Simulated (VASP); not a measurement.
# Tl3Sb2Mo (R-3m) in VASP: single point with PBE

Aim: the single point of Tl3Sb2Mo with PBE.

All numbers are computed with VASP 6.6.1; they aren't measurements. Logs are shortened: lines on timing, memory, paths and dates and some standing lists are left out, and cuts for length are marked.

### Step 1. The cell of the first run

Symmetry: R-3m, No. 166, trigonal system. The conventional cell has a = 6.070 Å, b = 6.070 Å, c = 17.661 Å, α = 90.00°, β = 90.00°, γ = 120.00°. Within 4.1 Å of Tl (site symmetry 2/m) lie 2 Mo at 3.04 Å and 4 Tl at 3.04 Å and 6 Sb at 3.69 to 4.02 Å. Sb (site symmetry 3m) has 1 Mo at 2.64 Å and 3 Sb at 3.56 Å and 3 Tl at 3.69 Å within 3.7 Å. Mo (site symmetry -3m) has 2 Sb at 2.64 Å and 6 Tl at 3.04 Å within 3.5 Å.

The cell was generated, and may not be a known phase.

### Step 2. Single point, PBE, collinear spin

INCAR

```
PREC = Accurate
ENCUT = 500
EDIFF = 1E-6
ISMEAR = 0
SIGMA = 0.1
LREAL = F
LASPH = T
NELM = 200
ALGO = Normal
ISIF = 2
LWAVE = F
LCHARG = F
ISPIN = 2
MAGMOM = 0 0 0 0 0 1
LORBIT = 11
LMAXMIX = 4
GGA = PE
NBANDS = 44
GGA_COMPAT = F
```

KPOINTS

```
Automatic mesh
0
Gamma
  3 3 3
```

POSCAR

```
Tl3Sb2Mo
1.0
    3.0352495645      1.7524021531      5.8870214379
   -3.0352495645      1.7524021531      5.8870214379
    0.0000000000     -3.5048043063      5.8870214379
Tl Sb Mo
3 2 1
Direct
    0.5000000000      0.5000000000      0.0000000000
    0.0000000000      0.5000000000      0.5000000000
    0.5000000000      0.0000000000      0.5000000000
    0.8504785499      0.8504785499      0.8504785499
    0.1495214501      0.1495214501      0.1495214501
    0.0000000000      0.0000000000      0.0000000000
```

Potentials or basis: VASP PAW PBE potentials, release 64 (Tl_d, Sb, Mo_sv).

Command:

```bash
> cat potpaw_PBE.64/Tl_d/POTCAR potpaw_PBE.64/Sb/POTCAR potpaw_PBE.64/Mo_sv/POTCAR > POTCAR
> mpirun -np 1 vasp_std > vasp.out
```

OUTCAR:

```text
PREC = Accurate
   ENCUT = 500
   EDIFF = 1E-6
   ISMEAR = 0
   LREAL = F
   LASPH = T
   NELM = 200
   ISIF = 2
   ISPIN = 2
   LORBIT = 11
   GGA = PE

 ion  position               nearest neighbor table
   1  0.500  0.500  0.000-   6 3.04   6 3.04   3 3.04   2 3.04   2 3.04   3 3.04   5 3.69   4 3.69

   2  0.000  0.500  0.500-   3 3.04   3 3.04   1 3.04   6 3.04   1 3.04   6 3.04   5 3.69   4 3.69

   3  0.500  0.000  0.500-   2 3.04   2 3.04   1 3.04   1 3.04   6 3.04   6 3.04   5 3.69   4 3.69

   4  0.850  0.850  0.850-   6 2.64   5 3.56   5 3.56   5 3.56   1 3.69   2 3.69   3 3.69
   5  0.150  0.150  0.150-   6 2.64   4 3.56   4 3.56   4 3.56   1 3.69   3 3.69   2 3.69
   6  0.000  0.000  0.000-   4 2.64   5 2.64   1 3.04   1 3.04   2 3.04   2 3.04   3 3.04   3 3.04

  LATTYP: Found a trigonal (rhomboedric) cell.
 ALAT       =     6.8513264873
 COS(alpha) =     0.6074730502

  Lattice vectors:

 A1 = (   3.0352495645,   1.7524021531,   5.8870214379)
 A2 = (  -3.0352495645,   1.7524021531,   5.8870214379)
 A3 = (   0.0000000000,  -3.5048043063,   5.8870214379)

Analysis of symmetry for initial positions (statically):
=====================================================================
 Subroutine PRICEL returns:
 Original cell was already a primitive cell.

 Routine SETGRP: Setting up the symmetry group for a
 trigonal (rhombohedral) supercell.

 Subroutine GETGRP returns: Found 12 space group operations
 (whereof 12 operations were pure point group operations)
 out of a pool of 12 trial point group operations.

The static configuration has the point symmetry D_3d.

Analysis of symmetry for dynamics (positions and initial velocities):
=====================================================================
 Subroutine PRICEL returns:
 Original cell was already a primitive cell.

 Routine SETGRP: Setting up the symmetry group for a
 trigonal (rhombohedral) supercell.

 Subroutine GETGRP returns: Found 12 space group operations
 (whereof 12 operations were pure point group operations)
 out of a pool of 12 trial point group operations.

The dynamic configuration has the point symmetry D_3d.

Analysis of structural, dynamic, and magnetic symmetry:
=====================================================================
 Subroutine PRICEL returns:
 Original cell was already a primitive cell.

 Routine SETGRP: Setting up the symmetry group for a
 trigonal (rhombohedral) supercell.

 Subroutine GETGRP returns: Found 12 space group operations
 (whereof 12 operations were pure point group operations)
 out of a pool of 12 trial point group operations.

[... 129 lines left out ...]

 number of electron      62.9999997 magnetization       0.0000107

 Free energy of the ion-electron system (eV)
  ---------------------------------------------------
  ext. energy  EPLUGINS =         0.00000000
  ---------------------------------------------------
  free energy    TOTEN  =       -22.78767931 eV

  energy without entropy =      -22.77415039  energy(sigma->0) =      -22.78091485

 E-fermi :   5.8520     XC(G=0):  -9.3816

 val. band max:        5.6116874281   @ k =  -0.3333   0.3333   0.0000
 cond. band min:       5.9237237151   @ k =  -0.3333   0.3333   0.0000
 fundamental gap:      0.3120362869
 Fermi energy:         5.8520420116

 spin component 1

 k-point     1 :       0.0000    0.0000    0.0000
  band No.  band energies     occupation
      1     -55.0903      1.00000
      2     -29.2137      1.00000
      3     -29.2137      1.00000
      4     -29.1609      1.00000
      5      -7.0943      1.00000
      6      -6.6853      1.00000
[... 265 lines left out ...]
     42      11.4138      0.00000
     43      11.7070      0.00000
 Fermi energy:         5.8520420116

 spin component 2

 k-point     1 :       0.0000    0.0000    0.0000
  band No.  band energies     occupation
      1     -55.0903      1.00000
      2     -29.2137      1.00000
      3     -29.2137      1.00000
      4     -29.1609      1.00000
      5      -7.0943      1.00000
      6      -6.6853      1.00000
[... 265 lines left out ...]
     42      11.4138      0.00000
     43      11.7070      0.00000
 [bands above 43 left out]

------------------------ aborting loop because EDIFF is reached ----------------------------------------

  FORCE on cell =-STRESS in cart. coord.  units (eV):
  Direction    XX          YY          ZZ          XY          YZ          ZX
  --------------------------------------------------------------------------------------
  -------------------------------------------------------------------------------------
  Total        0.1344287      0.1344287      0.2641835      0.0000000     -0.0000000      0.0000000
  in kB        1.1463775      1.1463775      2.2528967      0.0000000     -0.0000000      0.0000000
  external PRESSURE =       1.5152172 kB  Pullay stress =       0.0000000 kB

 VOLUME and BASIS-vectors are now :
 -----------------------------------------------------------------------------
  energy-cutoff  :      500.00
  volume of cell :      187.88
      direct lattice vectors                 reciprocal lattice vectors
     3.035249564  1.752402153  5.887021438     0.164731100  0.095107545  0.056621729
    -3.035249564  1.752402153  5.887021438    -0.164731100  0.095107545  0.056621729
     0.000000000 -3.504804306  5.887021438     0.000000000 -0.190215090  0.056621729

 POSITION                                       TOTAL-FORCE (eV/Angst)
 -----------------------------------------------------------------------------------
      0.00000      1.75240      5.88702         0.000000      0.000000      0.000000
     -1.51762     -0.87620      5.88702         0.000000      0.000000      0.000000
      1.51762     -0.87620      5.88702        -0.000000      0.000000      0.000000
      0.00000     -0.00000     15.02036         0.000000     -0.000000      0.033622
      0.00000     -0.00000      2.64071         0.000000      0.000000     -0.033622
      0.00000      0.00000      0.00000         0.000000      0.000000      0.000000
 -----------------------------------------------------------------------------------
    total drift:                               -0.000000      0.000000      0.000000

  FREE ENERGIE OF THE ION-ELECTRON SYSTEM (eV)
  ---------------------------------------------------
  free  energy   TOTEN  =       -22.7876793127 eV

  energy  without entropy=      -22.7741503930  energy(sigma->0) =      -22.78091485

 total charge

# of ion       s       p       d       tot
------------------------------------------
    1        1.153   0.465   9.646  11.265
    2        1.153   0.465   9.646  11.265
    3        1.153   0.465   9.646  11.265
    4        1.201   1.155   0.021   2.377
    5        1.201   1.155   0.021   2.377
    6        2.268   6.100   3.925  12.292
--------------------------------------------------
tot          8.130   9.805  32.906  50.841

 magnetization (x)

# of ion       s       p       d       tot
------------------------------------------
    1        0.000   0.000   0.000   0.000
    2        0.000   0.000   0.000   0.000
    3        0.000   0.000   0.000   0.000
    4        0.000   0.000  -0.000   0.000
    5        0.000   0.000  -0.000   0.000
    6       -0.000  -0.000  -0.000  -0.000
--------------------------------------------------
tot          0.000   0.000  -0.000  -0.000
```

It took 2.5 min on 1 thread of Intel Xeon (Emerald Rapids), shared host; peak memory 0.47 GiB.

What came out:

- Free energy: -22.7877 eV
- Pressure: 0.2 GPa
- Largest force: 0.034 eV/Å
- Net moment: 0.00 μB per cell
- Valence electrons inside the program's atomic spheres: Tl 11.27; Sb 2.38; Mo 12.29

Forces in eV/Å, atoms in the order of the input:
```
Tl   0.000  0.000  0.000
Tl   0.000  0.000  0.000
Tl   0.000  0.000  0.000
Sb   0.000  0.000  0.034
Sb   0.000  0.000 -0.034
Mo   0.000  0.000  0.000
```

Caveat: the k points lie up to 0.42 Å⁻¹ apart; spin-orbit coupling is left out, which moves the levels of the heavy elements.
